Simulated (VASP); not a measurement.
Input of a VASP 6.6.1 run:

File INCAR:

```
SYSTEM = GaN
  PREC = Accurate
  ENCUT = 520
  EDIFF = 1E-6
  ISMEAR = 0
  SIGMA = 0.02
  LREAL = .False.
  LASPH = .True.
  NELM = 120
  ALGO = Normal
  ISIF = 2
  LWAVE = .False.
  LCHARG = .False.
  LDIPOL = .True.
  IDIPOL = 3
  DIPOL = 0.5 0.5 0.500
  GGA = CA
  NBANDS = 16
  GGA_COMPAT = .False.
  NELMDL = -8
```

KPOINTS

```
Automatic mesh
0
Gamma
  12 12 1
  0 0 0
```

File POSCAR:

```
GaN
1.0
    3.1000000000      0.0000000000      0.0000000000
   -1.5500000000      2.6846787517      0.0000000000
    0.0000000000      0.0000000000     28.0000000000
Ga N
1 1
Direct
    0.3333333333      0.6666666667      0.5051071429
    0.6666666667      0.3333333333      0.4948928571
```

Potentials or basis: VASP PAW LDA potentials, release 64 (Ga_d, N).

The run is started by

```console
$ cat potpaw_LDA.64/Ga_d/POTCAR potpaw_LDA.64/N/POTCAR > POTCAR
$ mpirun -np 1 vasp_std > vasp.out
```

(1) What does it give for the largest force?

(2) Predict the band gap on the k mesh.

Answers

(1) 1.117 eV/Å.

(2) 2.31 eV.

Run time: the LDA single point behind this (2 atoms in its input) took 1.7 min (wall time) on one MPI rank of Intel Xeon (Emerald Rapids). The host was shared with other jobs.
